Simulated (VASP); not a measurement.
Cr: single point with r2SCAN

Crystal: Cr.

```
Cr
1.0
     0.00000    2.52271    2.52271
     2.52271    0.00000    2.52271
     2.52271    2.52271    0.00000
Cr
2
Cartesian
  0.6307 0.6307 0.6307
  4.4147 4.4147 4.4147
```

This isn't the form of Cr at room conditions, which is bcc.

- Program: VASP 6.6.1
- Task: single point
- Functional: r2SCAN
- Potentials or basis: VASP PAW PBE potentials, release 64 (Cr_pv)
- Cutoff: 550 eV
- k mesh: 6 × 6 × 6
- Occupations: fermi-dirac, width 0.1 eV
- Spin: no spin polarisation
- Dipole correction: no
- Further INCAR settings: ALGO = Normal; EDIFF = 1e-06; NBANDS = 19

```json
{
 "Pressure": "1.4 GPa",
 "Band gap on the k mesh": "zero (bands 12 and 13 overlap by 0.61 eV)"
}
```

Levels at points of the mesh, in eV from the Fermi level:
| k point | band 9 | band 10 | band 11 | band 12 | band 13 | band 14 | band 15 | band 16 |
| --- | --- | --- | --- | --- | --- | --- | --- | --- |
| (0.00, 0.00, 0.00) | -1.52 | -1.20 | -1.20 | -1.20 | 1.20 | 1.20 | 1.20 | 3.55 |
| (0.50, 0.00, 0.00) | -1.44 | -1.44 | -1.20 | -1.20 | -0.10 | 2.10 | 2.10 | 3.03 |
| (0.50, 0.50, 0.00) | -1.11 | -1.11 | -0.11 | -0.11 | 0.97 | 0.97 | 3.24 | 3.24 |

It took 36 s on 1 thread of Intel Xeon 8481C, on a shared host, peak memory 0.16 GiB.

Caveat: the PAW data sets were made with another functional, which shifts forces and pressure a little; the run has no spin polarisation. Spin polarisation is off, so any magnetic state and its effect on volume and gap are missing.
